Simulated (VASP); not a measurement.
# PdF (rocksalt type) (Fm-3m) in VASP: single point with LDA

Aim: the single point of PdF (rocksalt type) with LDA.

All numbers are computed with VASP 6.6.1; they aren't measurements. Logs are shortened: lines on timing, memory, paths and dates and some standing lists are left out, and cuts for length are marked.

## (1) The cell of the first run

Symmetry: Fm-3m, No. 225, cubic system. Conventional cell: a = 4.332 Å, b = 4.332 Å, c = 4.332 Å, α = 90.00°, β = 90.00°, γ = 90.00°. Pd (site symmetry m-3m) has 6 F at 2.17 Å within 2.9 Å. Within 2.9 Å of F (site symmetry m-3m) lie 6 Pd at 2.17 Å.

## (2) Single point, LDA (10.16 Å³/atom)

The input, INCAR:

```
PREC = Accurate
ENCUT = 600
EDIFF = 1E-6
ISMEAR = -1
SIGMA = 0.05
LREAL = F
LASPH = T
NELM = 120
ALGO = Normal
ISIF = 2
LWAVE = F
LCHARG = F
GGA = CA
NBANDS = 16
GGA_COMPAT = F
```

The input, KPOINTS:

```
regular mesh
0
Gamma
  16 16 16
```

The input, POSCAR:

```
PdF
1.0
    0.0000000000      2.1661366625      2.1661366625
    2.1661366625      0.0000000000      2.1661366625
    2.1661366625      2.1661366625      0.0000000000
Pd F
1 1
Direct
    0.0000000000      0.0000000000      0.0000000000
    0.5000000000      0.5000000000      0.5000000000
```

Potentials or basis: VASP PAW LDA potentials, release 64 (Pd, F).

Launch:

```console
> cat potpaw_LDA.64/Pd/POTCAR potpaw_LDA.64/F/POTCAR > POTCAR
> mpirun -np 1 vasp_std > vasp.out
```

OUTCAR:

```text
PREC = Accurate
   ENCUT = 600
   EDIFF = 1E-6
   ISMEAR = -1
   LREAL = F
   LASPH = T
   NELM = 120
   ISIF = 2
   GGA = CA

 ion  position               nearest neighbor table
   1  0.000  0.000  0.000-   2 2.17   2 2.17   2 2.17   2 2.17   2 2.17   2 2.17
   2  0.500  0.500  0.500-   1 2.17   1 2.17   1 2.17   1 2.17   1 2.17   1 2.17

  LATTYP: Found a face centered cubic cell.
 ALAT       =     4.3322733250

  Lattice vectors:

 A1 = (   0.0000000000,   2.1661366625,   2.1661366625)
 A2 = (   2.1661366625,   0.0000000000,   2.1661366625)
 A3 = (   2.1661366625,   2.1661366625,   0.0000000000)

Analysis of symmetry for initial positions (statically):
=====================================================================
 Subroutine PRICEL returns:
 Original cell was already a primitive cell.

 Routine SETGRP: Setting up the symmetry group for a
 face centered cubic supercell.

 Subroutine GETGRP returns: Found 48 space group operations
 (whereof 48 operations were pure point group operations)
 out of a pool of 48 trial point group operations.

The static configuration has the point symmetry O_h .

Analysis of symmetry for dynamics (positions and initial velocities):
=====================================================================
 Subroutine PRICEL returns:
 Original cell was already a primitive cell.

 Routine SETGRP: Setting up the symmetry group for a
 face centered cubic supercell.

 Subroutine GETGRP returns: Found 48 space group operations
 (whereof 48 operations were pure point group operations)
 out of a pool of 48 trial point group operations.

The dynamic configuration has the point symmetry O_h .

 Subroutine INISYM returns: Found 48 space group operations
 (whereof 48 operations are pure point group operations),
 and found     1 'primitive' translations

----------------------------------------------------------------------------------------

                                     Primitive cell

  volume of cell :      20.3277

  direct lattice vectors                    reciprocal lattice vectors
     0.000000000  2.166136663  2.166136663    -0.230825695  0.230825695  0.230825695
     2.166136663  0.000000000  2.166136663     0.230825695 -0.230825695  0.230825695
     2.166136663  2.166136663  0.000000000     0.230825695  0.230825695 -0.230825695

  length of vectors
     3.063379846  3.063379846  3.063379846     0.399801831  0.399801831  0.399801831

  position of ions in fractional coordinates (direct lattice)
     0.000000000  0.000000000  0.000000000
     0.500000000  0.500000000  0.500000000

  ion indices of the primitive-cell ions
   primitive index   ion index
                 1           1
                 2           2

----------------------------------------------------------------------------------------

 KPOINTS: regular mesh

Automatic generation of k-mesh.
 Grid dimensions read from file:
 generate k-points for:   16   16   16

 Generating k-lattice:

  Cartesian coordinates                     Fractional coordinates (reciprocal lattice)
    -0.014426606  0.014426606  0.014426606     0.062500000  0.000000000  0.000000000
     0.014426606 -0.014426606  0.014426606     0.000000000  0.062500000  0.000000000
     0.014426606  0.014426606 -0.014426606     0.000000000  0.000000000  0.062500000

  Length of vectors
     0.024987614  0.024987614  0.024987614

  Shift w.r.t. Gamma in fractional coordinates (k-lattice)
     0.000000000  0.000000000  0.000000000

 Subroutine IBZKPT returns following result:
 ===========================================

 Found    145 irreducible k-points:

 Following reciprocal coordinates:
            Coordinates               Weight
  0.000000  0.000000  0.000000      1.000000
  0.062500  0.000000  0.000000      8.000000
  0.125000  0.000000  0.000000      8.000000
  0.187500  0.000000  0.000000      8.000000
  0.250000  0.000000  0.000000      8.000000
  0.312500  0.000000  0.000000      8.000000
[... 16 lines left out ...]
 -0.125000  0.062500  0.000000     24.000000
 -0.062500  0.062500  0.000000     12.000000
 [... further k-points ...]
   k-points           NKPTS =    145   k-points in BZ     NKDIM =    145   number of bands    NBANDS=     16
   number of dos      NEDOS =    301   number of ions     NIONS =      2
   total plane-waves  NPLWV =  13824
   dimension x,y,z NGX =    24 NGY =   24 NGZ =   24
   dimension x,y,z NGXF=    48 NGYF=   48 NGZF=   48
   ions per type =               1   1
   NGX,Y,Z   is equivalent  to a cutoff of  13.02, 13.02, 13.02 a.u.
   NGXF,Y,Z  is equivalent  to a cutoff of  26.05, 26.05, 26.05 a.u.
 SYSTEM =  unknown system
   PREC   = accura    normal or accurate (medium, high low for compatibility)
   ISTART =      0    job   : 0-new  1-cont  2-samecut
   ICHARG =      2    charge: 1-file 2-atom 10-const
   ISPIN  =      1    spin polarized calculation?
   LNONCOLLINEAR =      F non collinear calculations
   LSORBIT =      F    spin-orbit coupling
   LASPH  =      T    aspherical Exc in radial PAW
   ENCUT  =  600.0 eV  44.10 Ry    6.64 a.u.   6.12  6.12  6.12*2*pi/ulx,y,z
   NELM   =    120;   NELMIN=  2; NELMDL= -5     # of ELM steps
   EDIFF  = 0.1E-05   stopping-criterion for ELM
   LREAL  =      F    real-space projection
   EDIFFG = 0.1E-04   stopping-criterion for IOM
   NSW    =      0    number of steps for IOM
   IBRION =     -1    ionic relax: 0-MD 1-quasi-New 2-CG
   NFREE  =      0    steps in history (QN), initial steepest desc. (CG)
   ISIF   =      2    stress and relaxation
   ISYM   =      2    0-nonsym 1-usesym 2-fastsym
   POTIM  = 0.5000    time-step for ionic-motion
   TEBEG  =    0.0;   TEEND  =   0.0 temperature during run
   PSTRESS=    0.0 pullay stress
   NELECT =      17.0000    total number of electrons
   NUPDOWN=      -1.0000    fix difference up-down
   EMIN   =  10.00;   EMAX   =-10.00  energy-range for DOS
   EFERMI =   0.00;   METHOD = LEGACY
   ISMEAR =    -1;   SIGMA  =   0.05  broadening in eV -4-tet -1-fermi 0-gaus
   EFERMI_NEDOS =   21; number of points for ismear=-14 and -15
   IALGO  =     38    algorithm
   IMIX   =      4    mixing-type and parameters
     AMIX     =   0.40;   BMIX     =  1.00
     AMIX_MAG =   1.60;   BMIX_MAG =  1.00
  volume/ion in A,a.u.               =      10.16        68.59
  Fermi-wavevector in a.u.,A,eV,Ry     =   1.542394  2.914702 32.367972  2.378979
  Thomas-Fermi vector in A             =   2.648205
   LORBIT       =      0    0 simple, 1 ext, 2 COOP (PROOUT), +10 PAW based schemes
   GGA     = CA    functional components
   LHFCALC =     F    Hartree Fock is set to
   AEXX    =    0.0000 exact exchange contribution
   IVDW    =     0    specifies the selected vdW correction
   LEPSILON=     F    determine dielectric tensor
   LRPA    =     F    only Hartree local field effects (RPA)
 non-spin polarized calculation
  energy-cutoff  :      600.00
  volume of cell :       20.33
 maximum number of plane-waves:       700
   NGX = 13   NGY = 13   NGZ = 13

 number of electron      16.9999991 magnetization

 Free energy of the ion-electron system (eV)
  ---------------------------------------------------
  ext. energy  EPLUGINS =         0.00000000
  ---------------------------------------------------
  free energy    TOTEN  =        -8.59363387 eV

  energy without entropy =       -8.57995314  energy(sigma->0) =       -8.58679351

 E-fermi :   9.5525     XC(G=0): -13.6301

 val. band max:        9.5434804174   @ k =  -0.3125   0.4375   0.1875
 cond. band min:       9.5602642526   @ k =  -0.2500   0.5000   0.2500
 fundamental gap:      0.0167838353
 Fermi energy:         9.5524713010

 k-point     1 :       0.0000    0.0000    0.0000
  band No.  band energies     occupation
      1     -16.5405      2.00000
      2       2.6096      2.00000
      3       2.6096      2.00000
      4       2.6096      2.00000
      5       6.6396      2.00000
      6       6.6396      2.00000
[... 8 lines left out ...]
     15      34.0569      0.00000
     16      34.0569      0.00000

 k-point     2 :       0.0625    0.0000    0.0000
  band No.  band energies     occupation
      1     -16.5198      2.00000
      2       2.4248      2.00000
      3       2.5120      2.00000
      4       2.5120      2.00000
      5       6.6765      2.00000
      6       6.6949      2.00000
[... 8 lines left out ...]
     15      33.8631      0.00000
     16      33.8631      0.00000

 k-point     3 :       0.1250    0.0000    0.0000
  band No.  band energies     occupation
      1     -16.4604      2.00000
      2       1.9583      2.00000
      3       2.2585      2.00000
      4       2.2585      2.00000
      5       6.7771      2.00000
      6       6.8503      2.00000
[... 8 lines left out ...]
     15      33.6327      0.00000
     16      33.6327      0.00000

 k-point     4 :       0.1875    0.0000    0.0000
  band No.  band energies     occupation
      1     -16.3706      2.00000
      2       1.3655      2.00000
      3       1.9284      2.00000
      4       1.9284      2.00000
      5       6.9356      2.00000
      6       7.0837      2.00000
[... 8 lines left out ...]
     15      33.6261      0.00000
     16      33.6261      0.00000

 k-point     5 :       0.2500    0.0000    0.0000
  band No.  band energies     occupation
      1     -16.2632      2.00000
      2       0.7653      2.00000
      3       1.5909      2.00000
      4       1.5909      2.00000
      5       7.1506      2.00000
      6       7.3668      2.00000
[... 8 lines left out ...]
     15      33.8055      0.00000
     16      33.8055      0.00000

 k-point     6 :       0.3125    0.0000    0.0000
  band No.  band energies     occupation
      1     -16.1541      2.00000
      2       0.2338      2.00000
      3       1.2931      2.00000
      4       1.2931      2.00000
      5       7.4053      2.00000
      6       7.6618      2.00000
[... 8 lines left out ...]
     15      34.0644      0.00000
     16      34.1148      0.00000

 k-point     7 :       0.3750    0.0000    0.0000
  band No.  band energies     occupation
      1     -16.0602      2.00000
      2      -0.1791      2.00000
      3       1.0640      2.00000
      4       1.0640      2.00000
      5       7.6597      2.00000
      6       7.9227      2.00000
[... 8 lines left out ...]
     15      33.2634      0.00000
     16      34.5215      0.00000

 k-point     8 :       0.4375    0.0000    0.0000
  band No.  band energies     occupation
      1     -15.9968      2.00000
      2      -0.4401      2.00000
      3       0.9203      2.00000
      4       0.9203      2.00000
      5       7.8535      2.00000
      6       8.1031      2.00000
[... 8 lines left out ...]
     15      32.6798      0.00000
     16      35.0005      0.00000

 k-point     9 :       0.5000    0.0000    0.0000
  band No.  band energies     occupation
      1     -15.9743      2.00000
      2      -0.5295      2.00000
      3       0.8712      2.00000
      4       0.8712      2.00000
      5       7.9266      2.00000
      6       8.1676      2.00000
[... 8 lines left out ...]
     15      32.4458      0.00000
     16      35.5275      0.00000
[... 172 lines left out ...]
 k-point    19 :      -0.3750    0.0625    0.0000
  band No.  band energies     occupation
      1     -16.0363      2.00000
      2      -0.2492      2.00000
      3       0.9641      2.00000
      4       1.0783      2.00000
      5       7.6716      2.00000
      6       7.9189      2.00000
[... 8 lines left out ...]
     15      33.1359      0.00000
     16      33.4571      0.00000

 k-point    20 :      -0.3125    0.0625    0.0000
  band No.  band energies     occupation
      1     -16.1178      2.00000
      2       0.0845      2.00000
      3       1.1294      2.00000
      4       1.3174      2.00000
      5       7.4026      2.00000
      6       7.6529      2.00000
[... 8 lines left out ...]
     15      32.9014      0.00000
     16      33.7017      0.00000

 k-point    21 :      -0.2500    0.0625    0.0000
  band No.  band energies     occupation
      1     -16.2192      2.00000
      2       0.5358      2.00000
      3       1.3735      2.00000
      4       1.6267      2.00000
      5       7.1372      2.00000
      6       7.3591      2.00000
[... 8 lines left out ...]
     15      32.4299      0.00000
     16      34.4335      0.00000

 k-point    22 :      -0.1875    0.0625    0.0000
  band No.  band energies     occupation
      1     -16.3247      2.00000
      2       1.0632      2.00000
      3       1.6760      2.00000
      4       1.9717      2.00000
      5       6.9188      2.00000
      6       7.0831      2.00000
[... 8 lines left out ...]
     15      32.0518      0.00000
     16      34.8775      0.00000

 k-point    23 :      -0.1250    0.0625    0.0000
  band No.  band energies     occupation
      1     -16.4184      2.00000
      2       1.6110      2.00000
      3       2.0039      2.00000
      4       2.2912      2.00000
      5       6.7660      2.00000
      6       6.8628      2.00000
[... 8 lines left out ...]
     15      31.8472      0.00000
     16      34.7824      0.00000

 k-point    24 :      -0.0625    0.0625    0.0000
  band No.  band energies     occupation
      1     -16.4866      2.00000
      2       2.1042      2.00000
      3       2.3061      2.00000
      4       2.4940      2.00000
      5       6.6827      2.00000
      6       6.7270      2.00000
[... 8 lines left out ...]
     15      32.4497      0.00000
     16      34.5518      0.00000

 [... further k-points ...]

------------------------ aborting loop because EDIFF is reached ----------------------------------------

  FORCE on cell =-STRESS in cart. coord.  units (eV):
  Direction    XX          YY          ZZ          XY          YZ          ZX
  --------------------------------------------------------------------------------------
  -------------------------------------------------------------------------------------
  Total        5.9437356      5.9437356      5.9437356      0.0000000      0.0000000     -0.0000000
  in kB      468.4707843    468.4707843    468.4707843      0.0000000      0.0000000     -0.0000000
  external PRESSURE =     468.4707843 kB  Pullay stress =       0.0000000 kB

 VOLUME and BASIS-vectors are now :
 -----------------------------------------------------------------------------
  energy-cutoff  :      600.00
  volume of cell :       20.33
      direct lattice vectors                 reciprocal lattice vectors
     0.000000000  2.166136663  2.166136663    -0.230825695  0.230825695  0.230825695
     2.166136663  0.000000000  2.166136663     0.230825695 -0.230825695  0.230825695
     2.166136663  2.166136663  0.000000000     0.230825695  0.230825695 -0.230825695

 POSITION                                       TOTAL-FORCE (eV/Angst)
 -----------------------------------------------------------------------------------
      0.00000      0.00000      0.00000         0.000000      0.000000      0.000000
      2.16614      2.16614      2.16614         0.000000      0.000000      0.000000
 -----------------------------------------------------------------------------------
    total drift:                                0.000000     -0.000000      0.000000

  FREE ENERGIE OF THE ION-ELECTRON SYSTEM (eV)
  ---------------------------------------------------
  free  energy   TOTEN  =        -8.5936338708 eV

  energy  without entropy=       -8.5799531440  energy(sigma->0) =       -8.58679351
```

Wall time 77 s (1 thread of Intel Xeon 8481C, shared host); peak memory 0.17 GiB.

What came out:

```yaml
Free_energy: -8.5936 eV
Pressure: 46.8 GPa
Band_gap_on_the_k_mesh: zero (an odd number of electrons rules out a gap without spin polarisation)
```

Caveat: the cell stands under pressure; an odd number of electrons without spin polarisation forces a metal; a magnetic or distorted state may lie lower.
